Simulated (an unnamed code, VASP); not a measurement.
## Na in VASP and in the unnamed code

File INCAR:

```
SYSTEM = Na
PREC = Accurate
ENCUT = 500
EDIFF = 1E-7
ISMEAR = 0
SIGMA = 0.1
LREAL = .FALSE.
LASPH = .TRUE.
NELM = 120
ALGO = Normal
ISIF = 3
LWAVE = .FALSE.
LCHARG = .FALSE.
GGA = PE
IBRION = 2
NSW = 100
EDIFFG = -0.002
GGA_COMPAT = .FALSE.
NELMIN = 4
```

KPOINTS

```
regular mesh
0
G
  14 14 14
  0 0 0
```

Contents of POSCAR:

```
Na
1.0
   -2.1040268000      2.1040268000      2.1040268000
    2.1040268000     -2.1040268000      2.1040268000
    2.1040268000      2.1040268000     -2.1040268000
Na
1
Direct
    0.0000000000      0.0000000000      0.0000000000
```

Input for the unnamed code:

```yaml
crystal:
  lattice:
    - [-2.1040268, 2.1040268, 2.1040268]
    - [2.1040268, -2.1040268, 2.1040268]
    - [2.1040268, 2.1040268, -2.1040268]
  atoms:
    - { symbol: Na, position: [0.0, 0.0, 0.0] }
basis:
  ecutwfc: 420
kpoints:
  mp_grid: { grid: [14, 14, 14] }
hamiltonian:
  xc: pbe
  pseudopotentials: { kind: paw }
scf:
  occupations: { method: gaussian, width: 0.1 }
output:
  forces: true
  stress: true
  eigenvalues: true
  write_density: true
  write_potential: true
  elf: true
  volumetric_format: npy
relax:
  adjacent_minimum: "off"
  f_tol: 0.002
  max_steps: 80
  cell: { stress_tol: 0.02 }
```

Alike in both runs: task relaxation of cell and atoms; functional PBE; k mesh 14 × 14 × 14; occupations gaussian, width 0.1 eV; no spin polarisation.

```csv
,VASP,unnamed code
version,VASP 6.6.1,unnamed code
potentials or method,"VASP PAW PBE potentials, release 64 (Na_pv)","scalar-relativistic, plane waves, PAW"
plane-wave cutoff (eV),500,420
valence electrons in the cell,7,9
```

The unnamed code gave:

```
gap on the k mesh at the Fermi level, each at its own relaxed structure (eV)  : none
relaxed volume (Å³/atom)                                                      : 36.95
relaxed length of the cell vector where the two differ most in proportion (Å) : 3.634
```

Problem. Which values does VASP return?

Solution. gap on the k mesh at the Fermi level, each at its own relaxed structure (eV): none; relaxed volume (Å³/atom): 36.90; relaxed length of the cell vector where the two differ most in proportion (Å): 3.633.

A gap of «none» marks a metal or a gap that the smearing closes. VASP's potentials hold 7 valence electrons a cell and the unnamed code's 9, so a difference there can come from the potentials and not from the codes.

Time and hardware:

- unnamed code: 3 s of wall time on 4 threads of an Intel Xeon at 2.7 GHz, started by `dft run input.yaml --threads 4 --pin off --max-ram 6144MiB --backend cpu --events-out ev --progress --plain --runs-dir out`.

Each time is that of a single run on a shared host, so it is rough. The unnamed code's time covers its whole relaxation, of 4 steps. The unnamed code was a development build.
